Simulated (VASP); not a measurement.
# SrAs12Os4 (Im-3) in VASP: single point with r2SCAN

Aim: the single point of SrAs12Os4 with r2SCAN.

All numbers are computed with VASP 6.6.1; they aren't measurements. Logs are shortened: lines on timing, memory, paths and dates and some standing lists are left out, and cuts for length are marked.

**1. The cell of the first run**

Symmetry: Im-3, No. 204, cubic system. Conventional cell: a = 8.650 Å, b = 8.650 Å, c = 8.650 Å, α = 90.00°, β = 90.00°, γ = 90.00°. Sr (site symmetry m-3) has 12 As at 3.30 Å and 8 Os at 3.75 Å within 4.3 Å. As (site symmetry m) has 2 Os at 2.48 Å and 6 As at 2.59 to 3.29 Å and 1 Sr at 3.30 Å within 3.3 Å. Within 3.3 Å of Os (site symmetry -3) lie 6 As at 2.48 Å.

**2. Single point, r2SCAN**

Contents of POSCAR:

```
SrAs12Os4
1.0
   -4.3249642730      4.3249642730      4.3249642730
    4.3249642730     -4.3249642730      4.3249642730
    4.3249642730      4.3249642730     -4.3249642730
Sr As Os
1 12 4
Direct
    0.0000000000      0.0000000000      0.0000000000
    0.3503358739      0.2001475173      0.8498116434
    0.6496641261      0.7998524827      0.1501883566
    0.6496641261      0.4994757695      0.8498116434
    0.3503358739      0.5005242305      0.1501883566
    0.2001475173      0.8498116434      0.3503358739
    0.7998524827      0.1501883566      0.6496641261
    0.4994757695      0.8498116434      0.6496641261
    0.5005242305      0.1501883566      0.3503358739
    0.8498116434      0.3503358739      0.2001475173
    0.1501883566      0.6496641261      0.7998524827
    0.8498116434      0.6496641261      0.4994757695
    0.1501883566      0.3503358739      0.5005242305
    0.0000000000      0.0000000000      0.5000000000
    0.5000000000      0.0000000000      0.0000000000
    0.0000000000      0.5000000000      0.0000000000
    0.5000000000      0.5000000000      0.5000000000
```

Contents of INCAR.step1:

```
SYSTEM = SrAs12Os4
  ALGO = Normal
  EDIFF = 1E-4
  ENCUT = 520
  GGA = PE
  ISMEAR = 0
  LASPH = .TRUE.
  LCHARG = .FALSE.
  LREAL = Auto
  LWAVE = .TRUE.
  NBANDS = 65
  NELM = 60
  PREC = Accurate
  SIGMA = 0.05
```

Contents of INCAR.step2:

```
SYSTEM = SrAs12Os4
  ALGO = Normal
  EDIFF = 1E-6
  ENCUT = 520
  ISIF = 2
  ISMEAR = 0
  ISTART = 1
  LASPH = .TRUE.
  LCHARG = .FALSE.
  LMIXTAU = .TRUE.
  LREAL = Auto
  LWAVE = .FALSE.
  METAGGA = R2SCAN
  NBANDS = 65
  NELM = 60
  PREC = Accurate
  SIGMA = 0.05
```

Contents of KPOINTS:

```
k-points
0
G
  6 6 6
  0 0 0
```

Potentials or basis: VASP PAW PBE potentials, release 64 (Sr_sv, As, Os).

On the command line:

```
> cat potpaw_PBE.64/Sr_sv/POTCAR potpaw_PBE.64/As/POTCAR potpaw_PBE.64/Os/POTCAR > POTCAR
> cp INCAR.step1 INCAR
> mpirun -np 1 vasp_std > vasp.out
> cp INCAR.step2 INCAR
> mpirun -np 1 vasp_std > vasp.out
```

OUTCAR:

```text
SYSTEM = SrAs12Os4
   EDIFF = 1E-6
   ENCUT = 520
   ISIF = 2
   ISMEAR = 0
   ISTART = 1
   LASPH = .TRUE.
   LREAL = Auto
   METAGGA = R2SCAN
   NELM = 60
   PREC = Accurate

 ion  position               nearest neighbor table
   1  0.000  0.000  0.000-   9 3.30   5 3.30  13 3.30   2 3.30   3 3.30   6 3.30   7 3.30  10 3.30
                            11 3.30  12 3.30   4 3.30   8 3.30  17 3.75  14 3.75  14 3.75  15 3.75
   2  0.350  0.200  0.850-  14 2.48  15 2.48   4 2.59   5 2.60   1 3.30
   3  0.650  0.800  0.150-  14 2.48  15 2.48   5 2.59   4 2.60   1 3.30
   4  0.650  0.499  0.850-  16 2.48  17 2.48   2 2.59   3 2.60   1 3.30
   5  0.350  0.501  0.150-  16 2.48  17 2.48   3 2.59   2 2.60   1 3.30
   6  0.200  0.850  0.350-  14 2.48  16 2.48   8 2.59   9 2.60   1 3.30
   7  0.800  0.150  0.650-  14 2.48  16 2.48   9 2.59   8 2.60   1 3.30
   8  0.499  0.850  0.650-  15 2.48  17 2.48   6 2.59   7 2.60   1 3.30
   9  0.501  0.150  0.350-  15 2.48  17 2.48   7 2.59   6 2.60   1 3.30
  10  0.850  0.350  0.200-  15 2.48  16 2.48  12 2.59  13 2.60   1 3.30
  11  0.150  0.650  0.800-  15 2.48  16 2.48  13 2.59  12 2.60   1 3.30
  12  0.850  0.650  0.499-  14 2.48  17 2.48  10 2.59  11 2.60   1 3.30
  13  0.150  0.350  0.501-  14 2.48  17 2.48  11 2.59  10 2.60   1 3.30
  14  0.000  0.000  0.500-   2 2.48   3 2.48   6 2.48   7 2.48  12 2.48  13 2.48   1 3.75   1 3.75

  15  0.500  0.000  0.000-   2 2.48   3 2.48   8 2.48   9 2.48  10 2.48  11 2.48   1 3.75   1 3.75

  16  0.000  0.500  0.000-   4 2.48   5 2.48   6 2.48   7 2.48  10 2.48  11 2.48   1 3.75   1 3.75

  17  0.500  0.500  0.500-   4 2.48   5 2.48   8 2.48   9 2.48  12 2.48  13 2.48   1 3.75   1 3.75

  LATTYP: Found a body centered cubic cell.
 ALAT       =     8.6499285460

  Lattice vectors:

 A1 = (  -4.3249642730,   4.3249642730,   4.3249642730)
 A2 = (   4.3249642730,  -4.3249642730,   4.3249642730)
 A3 = (   4.3249642730,   4.3249642730,  -4.3249642730)

Analysis of symmetry for initial positions (statically):
=====================================================================
 Subroutine PRICEL returns:
 Original cell was already a primitive cell.

 Routine SETGRP: Setting up the symmetry group for a
 body centered cubic supercell.

 Subroutine GETGRP returns: Found 24 space group operations
 (whereof 24 operations were pure point group operations)
 out of a pool of 48 trial point group operations.

The static configuration has the point symmetry T_h .

Analysis of symmetry for dynamics (positions and initial velocities):
=====================================================================
 Subroutine PRICEL returns:
 Original cell was already a primitive cell.

 Routine SETGRP: Setting up the symmetry group for a
 body centered cubic supercell.

 Subroutine GETGRP returns: Found 24 space group operations
 (whereof 24 operations were pure point group operations)
 out of a pool of 48 trial point group operations.

The dynamic configuration has the point symmetry T_h .

 Subroutine INISYM returns: Found 24 space group operations
 (whereof 24 operations are pure point group operations),
 and found     1 'primitive' translations

----------------------------------------------------------------------------------------

                                     Primitive cell

  volume of cell :     323.5993

  direct lattice vectors                    reciprocal lattice vectors
    -4.324964273  4.324964273  4.324964273     0.000000000  0.115607891  0.115607891
     4.324964273 -4.324964273  4.324964273     0.115607891  0.000000000  0.115607891
     4.324964273  4.324964273 -4.324964273     0.115607891  0.115607891  0.000000000

  length of vectors
     7.491057862  7.491057862  7.491057862     0.163494248  0.163494248  0.163494248

  position of ions in fractional coordinates (direct lattice)
     0.000000000  0.000000000  0.000000000
     0.350335874  0.200147517  0.849811643
     0.649664126  0.799852483  0.150188357
     0.649664126  0.499475770  0.849811643
     0.350335874  0.500524230  0.150188357
     0.200147517  0.849811643  0.350335874
[... 9 lines left out ...]
     0.000000000  0.500000000  0.000000000
     0.500000000  0.500000000  0.500000000

  ion indices of the primitive-cell ions
   primitive index   ion index
                 1           1
                 2           2
                 3           3
                 4           4
                 5           5
                 6           6
[... 9 lines left out ...]
                16          16
                17          17

----------------------------------------------------------------------------------------

 KPOINTS: k-points

Automatic generation of k-mesh.
 Grid dimensions read from file:
 generate k-points for:    6    6    6

 Generating k-lattice:

  Cartesian coordinates                     Fractional coordinates (reciprocal lattice)
     0.000000000  0.019267982  0.019267982     0.166666667  0.000000000  0.000000000
     0.019267982  0.000000000  0.019267982     0.000000000  0.166666667  0.000000000
     0.019267982  0.019267982  0.000000000     0.000000000  0.000000000  0.166666667

  Length of vectors
     0.027249041  0.027249041  0.027249041

  Shift w.r.t. Gamma in fractional coordinates (k-lattice)
     0.000000000  0.000000000  0.000000000

 Subroutine IBZKPT returns following result:
 ===========================================

 Found     18 irreducible k-points:

 Following reciprocal coordinates:
            Coordinates               Weight
  0.000000  0.000000  0.000000      1.000000
  0.166667  0.000000  0.000000     12.000000
  0.333333  0.000000  0.000000     12.000000
  0.500000  0.000000  0.000000      6.000000
  0.166667  0.166667  0.000000     24.000000
  0.333333  0.166667  0.000000     24.000000
[... 10 lines left out ...]
  0.500000  0.500000  0.333333     12.000000
  0.500000  0.500000  0.500000      1.000000
   k-points           NKPTS =     18   k-points in BZ     NKDIM =     18   number of bands    NBANDS=     65
   number of dos      NEDOS =    301   number of ions     NIONS =     17
   total plane-waves  NPLWV = 175616
   dimension x,y,z NGX =    56 NGY =   56 NGZ =   56
   dimension x,y,z NGXF=   112 NGYF=  112 NGZF=  112
   ions per type =               1  12   4
   NGX,Y,Z   is equivalent  to a cutoff of  12.43, 12.43, 12.43 a.u.
   NGXF,Y,Z  is equivalent  to a cutoff of  24.86, 24.86, 24.86 a.u.
 SYSTEM =  SrAs12Os4
   PREC   = accura    normal or accurate (medium, high low for compatibility)
   ISTART =      1    job   : 0-new  1-cont  2-samecut
   ICHARG =      0    charge: 1-file 2-atom 10-const
   ISPIN  =      1    spin polarized calculation?
   LNONCOLLINEAR =      F non collinear calculations
   LSORBIT =      F    spin-orbit coupling
   LASPH  =      T    aspherical Exc in radial PAW
   ENCUT  =  520.0 eV  38.22 Ry    6.18 a.u.  13.93 13.93 13.93*2*pi/ulx,y,z
   NELM   =     60;   NELMIN=  2; NELMDL=  0     # of ELM steps
   EDIFF  = 0.1E-05   stopping-criterion for ELM
   LREAL  =      T    real-space projection
   EDIFFG = 0.1E-04   stopping-criterion for IOM
   NSW    =      0    number of steps for IOM
   IBRION =     -1    ionic relax: 0-MD 1-quasi-New 2-CG
   NFREE  =      0    steps in history (QN), initial steepest desc. (CG)
   ISIF   =      2    stress and relaxation
   ISYM   =      2    0-nonsym 1-usesym 2-fastsym
   POTIM  = 0.5000    time-step for ionic-motion
   TEBEG  =    0.0;   TEEND  =   0.0 temperature during run
   PSTRESS=    0.0 pullay stress
   NELECT =     102.0000    total number of electrons
   NUPDOWN=      -1.0000    fix difference up-down
   EMIN   =  10.00;   EMAX   =-10.00  energy-range for DOS
   EFERMI =   0.00;   METHOD = LEGACY
   ISMEAR =     0;   SIGMA  =   0.05  broadening in eV -4-tet -1-fermi 0-gaus
   EFERMI_NEDOS =   21; number of points for ismear=-14 and -15
   IALGO  =     38    algorithm
   IMIX   =      4    mixing-type and parameters
     AMIX     =   0.40;   BMIX     =  1.00
     AMIX_MAG =   1.60;   BMIX_MAG =  1.00
  volume/ion in A,a.u.               =      19.04       128.46
  Fermi-wavevector in a.u.,A,eV,Ry     =   1.114138  2.105416 16.888963  1.241304
  Thomas-Fermi vector in A             =   2.250730
   LORBIT       =      0    0 simple, 1 ext, 2 COOP (PROOUT), +10 PAW based schemes
   METAGGA = R2SCAN    functional components
   LHFCALC =     F    Hartree Fock is set to
   AEXX    =    0.0000 exact exchange contribution
   IVDW    =     0    specifies the selected vdW correction
   LEPSILON=     F    determine dielectric tensor
   LRPA    =     F    only Hartree local field effects (RPA)
 non-spin polarized calculation
 Gauss-broadening in eV      SIGMA  =   0.05
  energy-cutoff  :      520.00
  volume of cell :      323.60
 maximum number of plane-waves:      8758
   NGX = 27   NGY = 27   NGZ = 27

 number of electron     101.9999992 magnetization

 Free energy of the ion-electron system (eV)
  ---------------------------------------------------
  ext. energy  EPLUGINS =         0.00000000
  ---------------------------------------------------
  free energy    TOTEN  =      -409.81721021 eV

  energy without entropy =     -409.79696105  energy(sigma->0) =     -409.80708563

 E-fermi :   5.2997     XC(G=0): -11.5367

 val. band max:        5.2931648590   @ k =   0.0000   0.0000   0.0000
 cond. band min:       5.3051751434   @ k =  -0.3333   0.5000   0.1667
 fundamental gap:      0.0120102844
 Fermi energy:         5.2997165567

 k-point     1 :       0.0000    0.0000    0.0000
  band No.  band energies     occupation
      1     -31.1070      2.00000
      2     -12.5752      2.00000
      3     -12.5752      2.00000
      4     -12.5752      2.00000
      5      -8.9222      2.00000
      6      -7.1356      2.00000
[... 55 lines left out ...]
     62       8.9796      0.00000
     63       8.9796      0.00000

 k-point     2 :       0.1667    0.0000    0.0000
  band No.  band energies     occupation
      1     -31.1070      2.00000
      2     -12.5774      2.00000
      3     -12.5759      2.00000
      4     -12.5755      2.00000
      5      -8.8182      2.00000
      6      -7.2248      2.00000
[... 1055 lines left out ...]
      6      -7.7338      2.00000
[... 55 lines left out ...]
     62       9.5401      0.00000
     63       9.5401      0.00000
 [bands above 63 left out]

------------------------ aborting loop because EDIFF is reached ----------------------------------------

  FORCE on cell =-STRESS in cart. coord.  units (eV):
  Direction    XX          YY          ZZ          XY          YZ          ZX
  --------------------------------------------------------------------------------------
  -------------------------------------------------------------------------------------
  Total       -6.0285138     -6.0285138     -6.0285138      0.0000000      0.0000000      0.0000000
  in kB      -29.8478657    -29.8478657    -29.8478657      0.0000000      0.0000000      0.0000000
  external PRESSURE =     -29.8478657 kB  Pullay stress =       0.0000000 kB

 VOLUME and BASIS-vectors are now :
 -----------------------------------------------------------------------------
  energy-cutoff  :      520.00
  volume of cell :      323.60
      direct lattice vectors                 reciprocal lattice vectors
    -4.324964273  4.324964273  4.324964273     0.000000000  0.115607891  0.115607891
     4.324964273 -4.324964273  4.324964273     0.115607891  0.000000000  0.115607891
     4.324964273  4.324964273 -4.324964273     0.115607891  0.115607891  0.000000000

 POSITION                                       TOTAL-FORCE (eV/Angst)
 -----------------------------------------------------------------------------------
      0.00000      0.00000      0.00000        -0.000000     -0.000000      0.000000
      3.02585      4.32496     -1.29458        -0.004913     -0.000000      0.011225
      1.29912     -0.00000      5.61955         0.004913     -0.000000     -0.011225
      3.02585      4.32496      1.29458        -0.004913     -0.000000     -0.011225
      1.29912     -0.00000      3.03038         0.004913      0.000000      0.011225
      4.32496     -1.29458      3.02585        -0.000000      0.011225     -0.004913
[... 9 lines left out ...]
      2.16248     -2.16248      2.16248        -0.000000     -0.000000     -0.000000
      2.16248      2.16248      2.16248        -0.000000     -0.000000     -0.000000
 -----------------------------------------------------------------------------------
    total drift:                                0.000000      0.000000     -0.000000

  FREE ENERGIE OF THE ION-ELECTRON SYSTEM (eV)
  ---------------------------------------------------
  free  energy   TOTEN  =      -409.8172102097 eV

  energy  without entropy=     -409.7969610525  energy(sigma->0) =     -409.80708563
```

It took 35 min on 1 thread of Intel Xeon 8259CL, shared host; peak memory 0.62 GiB.

What came out:

```yaml
Free_energy: -409.8172 eV
Pressure: -3.0 GPa
Largest_force: 0.012 eV/Å
Band_gap_on_the_k_mesh: zero (bands 51 and 52 overlap by 0.98 eV)
```

Forces in eV/Å, atoms in the order of the input:
```
Sr   0.000  0.000  0.000
As  -0.005  0.000  0.011
As   0.005  0.000 -0.011
As  -0.005  0.000 -0.011
As   0.005  0.000  0.011
As   0.000  0.011 -0.005
As   0.000 -0.011  0.005
As   0.000 -0.011 -0.005
As   0.000  0.011  0.005
As   0.011 -0.005  0.000
As  -0.011  0.005  0.000
As  -0.011 -0.005  0.000
As   0.011  0.005  0.000
Os   0.000  0.000  0.000
Os   0.000  0.000  0.000
Os   0.000  0.000  0.000
Os   0.000  0.000  0.000
```

Caveat: the PAW data sets were made with another functional, which shifts forces and pressure a little; spin-orbit coupling is left out, which moves the levels of the heavy elements.
